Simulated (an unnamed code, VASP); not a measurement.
## NbN: VASP beside the unnamed code

```
Nb N
1.0
     0.00000    1.98157    1.98157
     1.98157    0.00000    1.98157
     1.98157    1.98157    0.00000
Nb N
1 1
Direct
  0.00000 0.00000 0.00000
  0.50000 0.50000 0.50000
```

Alike in both runs: task single point; functional RPBE; k mesh 22 × 22 × 22; occupations fermi-dirac, width 0.1 eV; no spin polarisation.

|  | VASP | unnamed code |
| --- | --- | --- |
| version | VASP 6.6.1 | unnamed code |
| potentials or method | VASP PAW PBE potentials, release 64 (Nb_sv, N) | scalar-relativistic |
| plane-wave cutoff (eV) | 600 | 1240 |
| valence electrons in the cell | 18 | 18 |

The unnamed code gave:

- gap on the k mesh at the Fermi level (eV): none
- pressure (GPa): 210.1

Task: Estimate VASP's values.

Result: gap on the k mesh at the Fermi level (eV): none; pressure (GPa): 209.6.

VASP's potentials were made for PBE, not for RPBE. A gap of «none» marks a metal or a gap that the smearing closes. Both programs put the cell under a high pressure, so it lies far from rest at this level.

Time and hardware:

|  | VASP | unnamed code |
| --- | --- | --- |
| wall time | not given | 24 s |
| run on | 1 core | 1 thread |
| processor | Intel Xeon 6975P-C (Granite Rapids) | Arm Neoverse V2 |
| launch command | `mpirun -np 1 vasp_std > vasp.out` | `dft run input.yaml --threads 1 --pin off --max-ram 2048MiB --backend cpu --events-out ev --progress --plain --runs-dir out` |

Each time is that of a single run on a shared host, so it is rough. A run may also have computed things that aren't shown. The unnamed code was a development build. These times show the scale of the cost.
